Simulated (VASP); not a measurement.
ZnSe: single point with PBE0

The system is ZnSe.

```
CELL_PARAMETERS angstrom
0.00000 2.81478 2.81478
2.81478 0.00000 2.81478
2.81478 2.81478 0.00000
ATOMIC_POSITIONS crystal
Se 0.75000 0.75000 0.75000
Zn 0.00000 0.00000 0.00000
```

| Property | Result |
| --- | --- |
| Program | VASP 6.6.1 |
| Task | single point |
| Functional | PBE0 |
| Potentials or basis | VASP PAW PBE potentials, release 64 (Se, Zn) |
| Cutoff | 520 eV |
| k mesh | 4 × 4 × 4 |
| Occupations | fermi-dirac, width 0.05 eV |
| Spin | no spin polarisation |

```yaml
Pressure: 2.6 GPa
Band_gap_on_the_k_mesh: 3.23 eV
```

Levels at points of the mesh, in eV from the valence-band top:
| k point | band 6 | band 7 | band 8 | band 9 | band 10 | band 11 | band 12 | band 13 |
| --- | --- | --- | --- | --- | --- | --- | --- | --- |
| (0.00, 0.00, 0.00) | -7.95 | 0.00 | 0.00 | 0.00 | 3.23 | 7.69 | 7.69 | 7.69 |
| (0.50, 0.00, 0.00) | -7.75 | -5.73 | -0.95 | -0.95 | 4.43 | 8.25 | 8.25 | 10.53 |
| (0.50, 0.50, 0.00) | -7.71 | -5.29 | -2.41 | -2.41 | 4.53 | 5.24 | 13.11 | 13.73 |

It took 3.8 min on 1 thread of Intel(R) Xeon(R) Platinum 8488C (Sapphire Rapids) (shared host), peak memory 0.18 GiB.

Caveat: the k points lie up to 0.48 Å⁻¹ apart; the PAW data sets were made with another functional, which shifts forces and pressure a little.
